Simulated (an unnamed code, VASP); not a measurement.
# H: VASP beside the unnamed code

```
CELL_PARAMETERS angstrom
-1.40625 1.40625 1.40625
1.40625 -1.40625 1.40625
1.40625 1.40625 -1.40625
ATOMIC_POSITIONS crystal
H 0.00000 0.00000 0.00000
```

Alike in both runs: task relaxation of cell and atoms; functional PBE; k mesh 20 × 20 × 20; occupations fermi-dirac, width 0.05 eV; no spin polarisation.

|  | VASP | unnamed code |
| --- | --- | --- |
| version | VASP 6.6.1 | unnamed code |
| potentials or method | VASP PAW PBE potentials, release 64 (H) | PAW with the unnamed code's default frozen-core files, scalar-relativistic |
| plane-wave cutoff (eV) | 500 | 420 |
| valence electrons in the cell | 1 | 1 |

```csv
,VASP,unnamed code,unnamed code less VASP
relaxed volume (Å³/atom),2.97,2.97,-0.001
relaxed cell length with the largest relative difference (Å),1.568,1.568,-0.0002
```

Noted on VASP's run: the volume moved by over 15 %.

Cost of the runs:

- unnamed code: 11 s of wall time on 1 thread of an Arm Neoverse V1, started by `dft run input.yaml --threads 1 --pin off --max-ram 2048MiB --backend cpu --events-out ev --progress --plain --runs-dir out`.

Each time is that of a single run on a host shared with other jobs, which can slow it. The unnamed code's time covers its whole relaxation, of 13 steps. The unnamed code was a development build.
